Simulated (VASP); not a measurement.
C:

```xyz
2
Lattice="0.0000 1.7858 1.7858 1.7858 0.0000 1.7858 1.7858 1.7858 0.0000" Properties=species:S:1:pos:R:3 pbc="T T T"
C     0.0000    0.0000    0.0000
C     0.8929    0.8929    0.8929
```

Program: VASP 6.6.1. Alike in all runs: no spin polarisation; cell as given; k mesh 13 × 13 × 13; smearing fermi-dirac 0.05 eV.

Order these runs on this cell by their pressure, lowest first.
A. level PBE; potentials or basis VASP PAW PBE potentials, release 64 (C); cutoff (eV) 520
B. level r2SCAN; potentials or basis VASP PAW PBE potentials, release 64 (C); cutoff (eV) 580
C. level LDA; potentials or basis VASP PAW LDA potentials, release 64 (C); cutoff (eV) 520
D. level PBEsol; potentials or basis VASP PAW PBE potentials, release 64 (C); cutoff (eV) 600

C (-13.3 GPa), D (-6.2 GPa), B (-3.7 GPa), A (0.7 GPa).

Caveats: the PAW data sets were made with another functional, which shifts forces and pressure a little (some runs).

Time and hardware: 4 timed runs behind this (inputs of 2 atoms) took 6.8 to 72 s of wall time each, on one MPI rank of AMD EPYC 7R43 (Zen 3) or Intel Xeon Platinum 8559C (Emerald Rapids). The hosts were shared with other jobs, which can slow a run.
